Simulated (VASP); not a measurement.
Crystal: Sb.

```
Sb
1.0
     3.57840    0.00000    0.00000
    -1.78920    3.09898    0.00000
     0.00000    0.00000   11.54104
Sb
4
Cartesian
  0.0000 0.0000 0.0000
  0.0000 0.0000 5.7705
  0.0000 2.0660 8.6558
  1.7892 1.0330 2.8853
```

This isn't the form of Sb at room conditions, which is rhombohedral.

- Program: VASP 6.6.1
- Task: relaxation of cell and atoms
- Functional: PBEsol
- Potentials or basis: VASP PAW PBE potentials, release 64 (Sb)
- Cutoff: 500 eV
- k mesh: 6 × 6 × 2
- Occupations: gaussian, width 0.1 eV
- Spin: no spin polarisation

At the start: pressure -8.9 GPa; volume 32.00 Å³/atom.

Problem. How do energy, volume and symmetry change on relaxing?

Solution. Over 5 steps the energy falls by 208.9 meV/atom and the volume is 26.07 Å³/atom (-18.5 %); space group P6_3/mmc (No. 194, to 0.1 Å) before and after.

The path:
| step | energy change (eV) | largest force (eV/Å) | pressure (GPa) | volume (Å³) |
| --- | --- | --- | --- | --- |
| 1 | 0.0000 | 0.0000 | -8.87 | 127.98 |
| 2 | -0.7210 | 0.0000 | 5.44 | 97.87 |
| 3 | -0.8187 | 0.0000 | 0.28 | 104.25 |
| 4 | -0.8345 | 0.0000 | 0.23 | 104.27 |
| 5 | -0.8354 | 0.0000 | 0.22 | 104.27 |

Final structure:
```
CELL_PARAMETERS angstrom
3.29118 0.00000 0.00000
-1.64559 2.85024 0.00000
0.00000 0.00000 11.11537
ATOMIC_POSITIONS crystal
Sb 0.00000 0.00000 0.00000
Sb 0.00000 0.00000 0.50000
Sb 0.33333 0.66667 0.75000
Sb 0.66667 0.33333 0.25000
```

Caveat: the volume moved by over 15 % at a fixed basis, so the end points are rough; the PAW data sets were made with another functional, which shifts forces and pressure a little.

Cost: the PBEsol cell relaxation behind this (4 atoms in its input) took 98 s on one MPI rank of Intel Xeon (Emerald Rapids). Launch command: `mpirun -np 1 vasp_std > vasp.out`. The host was shared, so the time is rough.
